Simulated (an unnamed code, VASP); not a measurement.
**B: VASP beside the unnamed code**

Contents of INCAR:

```
SYSTEM = B
ALGO     = Normal         ! electronic algorithm
EDIFF    = 1E-6           ! SCF threshold, eV
ENCUT    = 500            ! plane-wave cutoff, eV
GGA      = PS             ! functional
GGA_COMPAT= .False.      
ISIF     = 2              ! what is computed and relaxed
ISMEAR   = 0              ! smearing method
LASPH    = .True.         ! aspherical terms in the spheres
LCHARG   = .False.        ! write CHGCAR
LREAL    = .False.        ! projectors in reciprocal space
LWAVE    = .False.        ! write WAVECAR
NBANDS   = 10             ! bands
NELM     = 120            ! most SCF steps
PREC     = Accurate       ! precision mode
SIGMA    = 0.1            ! smearing width, eV
```

KPOINTS

```
k-points
0
Gamma
  9 9 9
  0 0 0
```

POSCAR

```
B
1.0
    1.3146712942      0.7590258256      2.4379002952
   -1.3146712942      0.7590258256      2.4379002952
    0.0000000000     -1.5180516513      2.4379002952
B
2
Direct
    0.2275400000      0.2275400000      0.2275400000
    0.7724600000      0.7724600000      0.7724600000
```

Input for the unnamed code:

```yaml
crystal:
  lattice:
    - [1.3146712942, 0.7590258256, 2.4379002952]
    - [-1.3146712942, 0.7590258256, 2.4379002952]
    - [0.0, -1.5180516513, 2.4379002952]
  atoms:
    - { symbol: B, position: [0.22754, 0.22754, 0.22754] }
    - { symbol: B, position: [0.77246, 0.77246, 0.77246] }
basis:
  ecutwfc: 420
kpoints:
  mp_grid: { grid: [9, 9, 9] }
hamiltonian:
  xc: pbesol
scf:
  occupations: { method: gaussian, width: 0.1 }
  lower_state_search: "off"
output:
  forces: true
  stress: true
  eigenvalues: true
```

Alike in both runs: task single point; functional PBEsol; k mesh 9 × 9 × 9; occupations gaussian, width 0.1 eV; no spin polarisation.

|  | VASP | unnamed code |
| --- | --- | --- |
| version | VASP 6.6.1 | unnamed code |
| potentials or method | VASP PAW PBE potentials, release 64 (B) | scalar-relativistic, plane waves, PAW |
| plane-wave cutoff (eV) | 500 | 420 |
| valence electrons in the cell | 6 | 6 |

|  | VASP | unnamed code | unnamed code less VASP |
| --- | --- | --- | --- |
| gap on the k mesh at the Fermi level (eV) | none | none | - |
| pressure (GPa) | -6.6 | -6.9 | -0.30 |
| traceless stress, the component that is largest in VASP (GPa) | -16.97 | -16.90 | +0.066 |
| rms of the force components (eV/Å) | 0.907 | 0.896 | -0.0109 |

VASP's potentials were made for PBE, not for PBEsol. Atom by atom the forces differ by 0.011 eV/Å (rms over components). A gap of «none» marks a metal or a gap that the smearing closes. The functional is the same, so the differences come from potentials, cutoffs and numerics.
